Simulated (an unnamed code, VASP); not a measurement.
**One calculation of KSnTeCl, two programs**

```xyz
16
Lattice="4.5224 0.0000 0.0000 0.0000 4.5224 0.0000 0.0000 0.0000 25.5592" Properties=species:S:1:pos:R:3 pbc="T T T"
K     0.0000    0.0000    0.1677
K     2.2612    2.2612    3.1992
K     0.0000    0.0000    6.3443
K     2.2612    2.2612    9.3757
Cl    2.2612    2.2612    0.0703
Cl    0.0000    0.0000    3.2413
Cl    2.2612    2.2612    6.3027
Cl    0.0000    0.0000    9.4742
Sn    0.0000    0.0000   12.8888
Sn    2.2612    2.2612   15.8482
Sn    0.0000    0.0000   19.2543
Sn    2.2612    2.2612   22.2134
Te    2.2612    2.2612   12.8204
Te    0.0000    0.0000   15.9185
Te    2.2612    2.2612   19.1840
Te    0.0000    0.0000   22.2820
```

Alike in both runs: functional PBE; k mesh 6 × 6 × 1; occupations gaussian, width 0.05 eV; no spin polarisation.

The unnamed code relaxed the structure, and its values are those at the end. VASP's run is a single point on that final structure, the one shown.

|  | VASP | unnamed code |
| --- | --- | --- |
| version | VASP 6.6.1 | unnamed code |
| potentials or method | VASP PAW PBE potentials, release 64 (K_sv, Cl, Sn_d, Te) | scalar-relativistic, plane waves, PAW |
| plane-wave cutoff (eV) | 400 | 420 |
| valence electrons in the cell | 144 | 184 |

|  | VASP | unnamed code | unnamed code less VASP |
| --- | --- | --- | --- |
| gap on the k mesh at the Fermi level (eV) | 0.95 | 0.95 | +0.001 |
| least direct gap on the mesh (eV) | 0.95 | 0.95 | +0.001 |
| pressure (GPa) | 0.6 | 0.6 | 0.00 |
| rms of the force components (eV/Å) | 0.005 | 0.004 | -0.0017 |

VASP's potentials hold 144 valence electrons a cell and the unnamed code's 184, so a difference there can come from the potentials and not from the codes. The unnamed code's warnings: stress scf threshold loose.

Neither program's run includes spin-orbit coupling.

Run times:

- unnamed code: 102 s of wall time on 4 threads of an Intel Xeon at 2.7 GHz, started by `dft run input.yaml --threads 4 --pin off --max-ram 10240MiB --backend cpu --events-out ev --progress --plain --runs-dir out`.

Each time is that of a single run on a host shared with other jobs, which can slow it. The unnamed code's time covers its whole relaxation, of 5 steps. The unnamed code was a development build.
